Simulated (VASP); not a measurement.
The system is AlNi3.

```
Al Ni
1.0
     0.00000    2.76774    2.76774
     2.76774    0.00000    2.76774
     2.76774    2.76774    0.00000
Al Ni
1 3
Direct
  0.50000 0.50000 0.50000
  0.25000 0.25000 0.25000
  0.00000 0.00000 0.00000
  0.75000 0.75000 0.75000
```

Program: VASP 6.6.1. Alike in all runs: task single point; level LDA; potentials or basis VASP PAW LDA potentials, release 64 (Al, Ni); cell as given; k mesh 14 × 14 × 14; cutoff (eV) 520; smearing gaussian 0.15 eV.

Question: Order these runs on this cell by their pressure, lowest first.
A. spin collinear, ferromagnetic start; fixed moment (μB) 2.625
B. spin collinear; fixed moment (μB) 0.375
C. spin collinear, ferromagnetic start; fixed moment (μB) 3.0

Answer: B (0.4 GPa), A (6.1 GPa), C (7.7 GPa).

Caveats: the total moment is fixed, so each spin has its own Fermi level and the state may be an excited one; the cell stands under pressure (at least some runs).

Time and hardware: 3 timed runs behind this (LDA single point; inputs of 4 atoms) took 4.4 to 7.7 min of wall time each, on one MPI rank of Intel Xeon 8259CL or Intel Xeon Platinum 8559C (Emerald Rapids). The hosts were shared with other jobs, which can slow a run.
